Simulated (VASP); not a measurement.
Input of a VASP 6.6.1 run:

INCAR

```
PREC = Accurate ; ENCUT = 500
EDIFF = 1E-6 ; ISMEAR = 0
SIGMA = 0.1 ; LREAL = F
LASPH = T ; NELM = 120
ALGO = Normal ; ISIF = 2
LWAVE = F ; LCHARG = F
GGA = PE ; NBANDS = 12
GGA_COMPAT = F
```

Contents of KPOINTS:

```
Automatic mesh
0
Gamma
  18 18 18
```

Contents of POSCAR:

```
Ag
1.0
    0.0000000000      2.0739679081      2.0739679081
    2.0739679081      0.0000000000      2.0739679081
    2.0739679081      2.0739679081      0.0000000000
Ag
1
Direct
    0.0000000000      0.0000000000      0.0000000000
```

Potentials or basis: VASP PAW PBE potentials, release 64 (Ag).

Launch:

```bash
$ cat potpaw_PBE.64/Ag/POTCAR > POTCAR
$ mpirun -np 1 vasp_std > vasp.out
```

**Question.** Predict the band gap on the k mesh.

**Answer.** Zero (an odd number of electrons rules out a gap without spin polarisation).

**Question.** What does it give for the pressure?

**Answer.** -0.1 GPa.

Cost: the PBE single point behind this took 41 s of wall time on one MPI rank of Intel Xeon 8259CL. The host was shared, so the time is rough.
